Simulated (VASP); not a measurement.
Set up this calculation in VASP 6.6.1, as the native input.

```yaml
Task: relaxation of the atoms
Functional: PBE
Potentials_or_basis: VASP PAW PBE potentials, release 64 (Ti_sv, S)
Cutoff: 520 eV
k_mesh: 8 × 8 × 1
Occupations: gaussian, width 0.1 eV
Spin: no spin polarisation
Dipole_correction: yes
Atoms_held_fixed_from_0: "[0, 1, 2, 3]"
Further_INCAR_settings: ALGO = Fast; EDIFF = 1e-07; IBRION = 2; EDIFFG = -0.025; NSW = 36
Atoms_held_along_some_axes_from_0: atom 4 along a and b
```

The structure of Ti4S lies in POSCAR:

```
Ti4S
1.0
    3.2553359259      0.0000000000      0.0000000000
    0.0000000000      3.2553359259      0.0000000000
    0.0000000000      0.0000000000     20.1793674375
Ti S
4 1
Selective dynamics
Direct
    0.5000000000      0.5000000000      0.1982222690  F F F
    0.0000000000      0.0000000000      0.2788822782  F F F
    0.5000000000      0.5000000000      0.3551865247  F F F
    0.0000000000      0.0000000000      0.4301109767  F F F
    0.1250000000      0.2500000000      0.5292221112  F F T
```

One way to write it, as run:

INCAR

```
SYSTEM = Ti4S
PREC = Accurate ; ENCUT = 520
EDIFF = 1E-7 ; ISMEAR = 0
SIGMA = 0.1 ; LREAL = .FALSE.
LASPH = .TRUE. ; NELM = 60
ALGO = Fast ; ISIF = 2
LWAVE = .FALSE. ; LCHARG = .FALSE.
LDIPOL = .TRUE. ; IDIPOL = 3
DIPOL = 0.5 0.5 0.358 ; GGA = PE
IBRION = 2 ; NSW = 36
EDIFFG = -0.025 ; KPAR = 4
```

KPOINTS

```
regular mesh
0
G
  8 8 1
  0 0 0
```

Potentials or basis: VASP PAW PBE potentials, release 64 (Ti_sv, S).

Run with:

```sh
$ cat potpaw_PBE.64/Ti_sv/POTCAR potpaw_PBE.64/S/POTCAR > POTCAR
$ mpirun -np 4 vasp_std > vasp.out
```

It gave:

```json
{
  "Energy gained by relaxing": "2.5 meV/atom",
  "Ionic steps": "4",
  "Band gap on the k mesh": "zero (bands 27 and 28 overlap by 0.75 eV)"
}
```

Wall time 14 min on 4 MPI ranks on Oxide Virtual Turin-like Processor, on a shared host, peak memory 0.4 GiB a rank.
